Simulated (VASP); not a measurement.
# Nd2H3 (Pmm2) in VASP: single point with PBE

Aim: the single point of Nd2H3 with PBE.

Everything below comes from runs of VASP 6.6.1. Logs are shortened: lines on timing, memory, paths and dates and some standing lists are left out, and cuts for length are marked.

**1. The cell of the first run**

It takes space group Pmm2 (No. 25, orthorhombic). The conventional cell has a = 3.240 Å, b = 3.495 Å, c = 6.360 Å, α = 90.00°, β = 90.00°, γ = 90.00°. Within 3.7 Å of Nd (site symmetry mm2) lie 12 H at 2.65 to 3.59 Å and 8 Nd at 3.24 to 3.63 Å. Nd (site symmetry mm2) has 8 H at 2.38 to 2.59 Å within 3.1 Å. H (site symmetry mm2) has 3 H at 2.32 to 2.65 Å and 6 Nd at 2.59 to 2.65 Å within 3.1 Å. Within 3.1 Å of H (site symmetry mm2) lie 3 H at 2.32 to 2.69 Å and 6 Nd at 2.59 to 2.65 Å. Within 3.1 Å of H (site symmetry mm2) lie 4 Nd at 2.38 Å and 4 H at 2.65 to 2.69 Å.

The cell was generated, and may not be a known phase.

**2. Single point, PBE**

The input, INCAR:

```
SYSTEM = Nd2H3
PREC = Accurate
ENCUT = 600
EDIFF = 1E-6
ISMEAR = 0
SIGMA = 0.2
LREAL = .False.
LASPH = .True.
NELM = 200
ALGO = Normal
ISIF = 2
LWAVE = .False.
LCHARG = .False.
GGA = PE
NBANDS = 24
GGA_COMPAT = .False.
LMAXMIX = 6
```

The input, KPOINTS:

```
regular mesh
0
Gamma
  4 4 3
  0 0 0
```

The input, POSCAR:

```
Nd2H3
1.0
    3.4951337250      0.0000000000      0.0000000000
    0.0000000000      3.2398270286      0.0000000000
    0.0000000000      0.0000000000      6.3597394334
Nd H
2 3
Direct
    0.0000000000      0.5000000000     -0.0351993492
    0.5000000000      0.5000000000      0.4647177352
    0.5000000000      0.0000000000      0.7824296108
    0.5000000000      0.0000000000      0.1477560596
    0.0000000000      0.0000000000      0.4682959336
```

Potentials or basis: VASP PAW PBE potentials, release 64 (Nd, H).

On the command line:

```sh
$ cat potpaw_PBE.64/Nd/POTCAR potpaw_PBE.64/H/POTCAR > POTCAR
$ mpirun -np 1 vasp_std > vasp.out
```

OUTCAR:

```text
SYSTEM = Nd2H3
   PREC = Accurate
   ENCUT = 600
   EDIFF = 1E-6
   ISMEAR = 0
   LREAL = .False.
   LASPH = .True.
   NELM = 200
   ISIF = 2
   GGA = PE

 ion  position               nearest neighbor table
   1  0.000  0.500  0.965-
   2  0.500  0.500  0.465-
   3  0.500  0.000  0.782-
   4  0.500  0.000  0.148-
   5  0.000  0.000  0.468-

  LATTYP: Found a simple orthorhombic cell.
 ALAT       =     3.2398270286
 B/A-ratio  =     1.0788025701
 C/A-ratio  =     1.9629873377

  Lattice vectors:

 A1 = (   0.0000000000,  -3.2398270286,   0.0000000000)
 A2 = (   3.4951337250,   0.0000000000,   0.0000000000)
 A3 = (   0.0000000000,   0.0000000000,   6.3597394334)

Analysis of symmetry for initial positions (statically):
=====================================================================
 Subroutine PRICEL returns:
 Original cell was already a primitive cell.

 Routine SETGRP: Setting up the symmetry group for a
 simple orthorhombic supercell.

 Subroutine GETGRP returns: Found  4 space group operations
 (whereof  4 operations were pure point group operations)
 out of a pool of  8 trial point group operations.

The static configuration has the point symmetry C_2v.

Analysis of symmetry for dynamics (positions and initial velocities):
=====================================================================
 Subroutine PRICEL returns:
 Original cell was already a primitive cell.

 Routine SETGRP: Setting up the symmetry group for a
 simple orthorhombic supercell.

 Subroutine GETGRP returns: Found  4 space group operations
 (whereof  4 operations were pure point group operations)
 out of a pool of  8 trial point group operations.

The dynamic configuration has the point symmetry C_2v.

 Subroutine INISYM returns: Found  4 space group operations
 (whereof  4 operations are pure point group operations),
 and found     1 'primitive' translations

----------------------------------------------------------------------------------------

                                     Primitive cell

  volume of cell :      72.0153

  direct lattice vectors                    reciprocal lattice vectors
     3.495133725  0.000000000  0.000000000     0.286112086  0.000000000  0.000000000
[... 83 lines left out ...]
   ENCUT  =  600.0 eV  44.10 Ry    6.64 a.u.   6.98  6.47 12.70*2*pi/ulx,y,z
   NELM   =    200;   NELMIN=  2; NELMDL= -5     # of ELM steps
   EDIFF  = 0.1E-05   stopping-criterion for ELM
   LREAL  =      F    real-space projection
   EDIFFG = 0.1E-04   stopping-criterion for IOM
   NSW    =      0    number of steps for IOM
   IBRION =     -1    ionic relax: 0-MD 1-quasi-New 2-CG
   NFREE  =      0    steps in history (QN), initial steepest desc. (CG)
   ISIF   =      2    stress and relaxation
   ISYM   =      2    0-nonsym 1-usesym 2-fastsym
   POTIM  = 0.5000    time-step for ionic-motion
   TEBEG  =    0.0;   TEEND  =   0.0 temperature during run
   PSTRESS=    0.0 pullay stress
   NELECT =      31.0000    total number of electrons
   NUPDOWN=      -1.0000    fix difference up-down
   EMIN   =  10.00;   EMAX   =-10.00  energy-range for DOS
   EFERMI =   0.00;   METHOD = LEGACY
   ISMEAR =     0;   SIGMA  =   0.20  broadening in eV -4-tet -1-fermi 0-gaus
   EFERMI_NEDOS =   21; number of points for ismear=-14 and -15
   IALGO  =     38    algorithm
   IMIX   =      4    mixing-type and parameters
     AMIX     =   0.40;   BMIX     =  1.00
     AMIX_MAG =   1.60;   BMIX_MAG =  1.00
  volume/ion in A,a.u.               =      14.40        97.20
  Fermi-wavevector in a.u.,A,eV,Ry     =   1.236100  2.335891 20.788943  1.527944
  Thomas-Fermi vector in A             =   2.370723
   LORBIT       =      0    0 simple, 1 ext, 2 COOP (PROOUT), +10 PAW based schemes
   GGA     = PE    functional components
   LHFCALC =     F    Hartree Fock is set to
   AEXX    =    0.0000 exact exchange contribution
   IVDW    =     0    specifies the selected vdW correction
   LEPSILON=     F    determine dielectric tensor
   LRPA    =     F    only Hartree local field effects (RPA)
 non-spin polarized calculation
 Gauss-broadening in eV      SIGMA  =   0.20
  energy-cutoff  :      600.00
  volume of cell :       72.02
 maximum number of plane-waves:      2422
 NGX is ok and might be reduce to    28

 number of electron      31.0000005 magnetization

 Free energy of the ion-electron system (eV)
  ---------------------------------------------------
  ext. energy  EPLUGINS =         0.00000000
  ---------------------------------------------------
  free energy    TOTEN  =       -21.30903559 eV

  energy without entropy =      -20.50456745  energy(sigma->0) =      -20.90680152

 E-fermi :   4.8920     XC(G=0): -10.3518

 val. band max:        4.8907261137   @ k =   0.5000   0.0000   0.0000
 cond. band min:       4.8970893079   @ k =   0.2500   0.5000   0.0000
 fundamental gap:      0.0063631942
 Fermi energy:         4.8920423948

 k-point     1 :       0.0000    0.0000    0.0000
  band No.  band energies     occupation
      1     -32.3407      2.00000
      2     -32.1649      2.00000
      3     -14.1549      2.00000
      4     -13.2534      2.00000
      5     -13.0904      2.00000
      6     -12.9925      2.00000
[... 475 lines left out ...]
     23       5.2051      0.02688
     24       5.2228      0.01935

------------------------ aborting loop because EDIFF is reached ----------------------------------------

  FORCE on cell =-STRESS in cart. coord.  units (eV):
  Direction    XX          YY          ZZ          XY          YZ          ZX
  --------------------------------------------------------------------------------------
  -------------------------------------------------------------------------------------
  Total       -2.5440252     -2.9746270     -2.2563576      0.0000000      0.0000000      0.0000000
  in kB      -56.5987780    -66.1786884    -50.1988274      0.0000000      0.0000000      0.0000000
  external PRESSURE =     -57.6587646 kB  Pullay stress =       0.0000000 kB

 VOLUME and BASIS-vectors are now :
 -----------------------------------------------------------------------------
  energy-cutoff  :      600.00
  volume of cell :       72.02
      direct lattice vectors                 reciprocal lattice vectors
     3.495133725  0.000000000  0.000000000     0.286112086  0.000000000  0.000000000
     0.000000000  3.239827029  0.000000000     0.000000000  0.308658453  0.000000000
     0.000000000  0.000000000  6.359739433     0.000000000  0.000000000  0.157239146

 POSITION                                       TOTAL-FORCE (eV/Angst)
 -----------------------------------------------------------------------------------
      0.00000      1.61991      6.13588         0.000000      0.000000     -0.002891
      1.74757      1.61991      2.95548         0.000000      0.000000      0.005029
      1.74757      0.00000      4.97605         0.000000      0.000000     -0.015888
      1.74757      0.00000      0.93969         0.000000      0.000000      0.020569
      0.00000      0.00000      2.97824         0.000000      0.000000     -0.006819
 -----------------------------------------------------------------------------------
    total drift:                                0.000000      0.000000     -0.000430

  FREE ENERGIE OF THE ION-ELECTRON SYSTEM (eV)
  ---------------------------------------------------
  free  energy   TOTEN  =       -21.3090355870 eV

  energy  without entropy=      -20.5045674451  energy(sigma->0) =      -20.90680152
```

OSZICAR:

```text
N       E                     dE             d eps       ncg     rms          rms(c)
DAV:   1     0.350503535092E+03    0.35050E+03   -0.11483E+04   968   0.355E+03
DAV:   2     0.341775127644E+02   -0.31633E+03   -0.30553E+03  1320   0.458E+02
DAV:   3    -0.200328937579E+02   -0.54210E+02   -0.51760E+02  1576   0.257E+02
DAV:   4    -0.255518252340E+02   -0.55189E+01   -0.51936E+01  1688   0.645E+01
[... 28 lines left out ...]
DAV:  33    -0.213090336313E+02    0.44255E-06   -0.30814E-05  1128   0.471E-02    0.455E-02
DAV:  34    -0.213090363031E+02   -0.26718E-05   -0.59571E-06   920   0.194E-02    0.684E-02
DAV:  35    -0.213090428864E+02   -0.65833E-05   -0.11518E-05   816   0.290E-02    0.123E-01
DAV:  36    -0.213090364757E+02    0.64107E-05   -0.15872E-05   848   0.387E-02    0.493E-02
DAV:  37    -0.213090355870E+02    0.88864E-06   -0.44910E-06   720   0.202E-02
   1 F= -.21309036E+02 E0= -.20906802E+02  d E =-.804468E+00
```

Run time: 2.8 min. Hardware: 1 thread of Intel Xeon (Emerald Rapids), shared host; peak memory 0.21 GiB.

What came out:

- Free energy: -21.3090 eV
- Pressure: -5.8 GPa
- Largest force: 0.021 eV/Å
- Band gap on the k mesh: zero (an odd number of electrons rules out a gap without spin polarisation)

Forces in eV/Å, atoms in the order of the input:
```
Nd   0.000  0.000 -0.003
Nd   0.000  0.000  0.005
H    0.000  0.000 -0.016
H    0.000  0.000  0.021
H    0.000  0.000 -0.007
```

Stress tensor (GPa, compression positive):
```
-5.66  0.00  0.00
 0.00 -6.62  0.00
 0.00  0.00 -5.02
```

Levels at points of the mesh, in eV from the Fermi level:
| k point | band 13 | band 14 | band 15 | band 16 | band 17 | band 18 |
| --- | --- | --- | --- | --- | --- | --- |
| (0.00, 0.00, 0.00) | -0.26 | -0.20 | -0.02 | 0.01 | 0.04 | 0.06 |
| (0.50, 0.00, 0.00) | -0.42 | -0.18 | -0.06 | -0.03 | -0.02 | 0.00 |
| (0.00, 0.50, 0.00) | -0.39 | -0.10 | -0.06 | 0.07 | 0.11 | 0.15 |
| (0.50, 0.50, 0.00) | -0.01 | 0.03 | 0.05 | 0.10 | 0.14 | 0.15 |

Caveat: the k points lie up to 0.48 Å⁻¹ apart, too coarse for converged energies and pressures of a metal; the highest band is partly filled, so the run has too few bands; spin-orbit coupling is left out, which moves the levels of the heavy elements; an odd number of electrons without spin polarisation forces a metal; a magnetic or distorted state may lie lower; semilocal functionals describe open f shells poorly, which spoils levels, moments and volumes. Spin polarisation is off, so any magnetic state and its effect on volume and gap are missing.
